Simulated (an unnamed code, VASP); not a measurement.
**BaTiO3: VASP beside the unnamed code**

```
CELL_PARAMETERS angstrom
2.86307 1.65299 2.35630
-2.86307 1.65299 2.35630
0.00000 -3.30599 2.35630
ATOMIC_POSITIONS crystal
Ba 0.01203 0.01203 0.01203
Ti 0.51919 0.51919 0.51919
O 0.48839 0.48839 0.97777
O 0.48839 0.97777 0.48839
O 0.97777 0.48839 0.48839
```

Change from the starting cell: all Ba atoms moved -0.050 Å, as atom 1 towards its neighbour atom 2 (Ti) at 3.434 Å.

Alike in both runs: task single point; functional PBE; k mesh 6 × 6 × 6; occupations gaussian, width 0.05 eV; no spin polarisation.

```csv
,VASP,unnamed code
version,VASP 6.6.1,unnamed code
potentials or method,"VASP PAW PBE potentials, release 64 (Ba_sv, Ti_sv, O_h)","scalar-relativistic, plane waves, PAW"
plane-wave cutoff (eV),1340,420
valence electrons in the cell,40,40
```

```tsv
	VASP	unnamed code	unnamed code less VASP
gap on the k mesh at the Fermi level (eV)	2.59	2.63	+0.036
least direct gap on the mesh (eV)	3.14	3.14	+0.005
pressure (GPa)	1.5	0.2	-1.34
traceless stress, the component that is largest in VASP (GPa)	0.17	0.16	-0.013
rms of the force components (eV/Å)	0.098	0.080	-0.0183
```

Atom by atom the forces differ by 0.030 eV/Å (rms over components). With one functional, cell and mesh, what is left measures potentials, basis and numerics.

Neither program's run includes spin-orbit coupling.

Run times:

|  | VASP | unnamed code |
| --- | --- | --- |
| wall time | not given | 5 s |
| run on | 1 core | 1 thread |
| processor | Intel Xeon Platinum 8259CL (Skylake/Cascade Lake) | Arm Neoverse V2 |
| launch command | `mpirun -np 1 vasp_std > vasp.out` | `dft run input.yaml --threads 1 --pin off --max-ram 2560MiB --backend cpu --events-out ev --progress --plain --runs-dir out` |

Each time is that of a single run on a shared host, so it is rough. A time includes anything else that the run computed. The unnamed code was a development build.
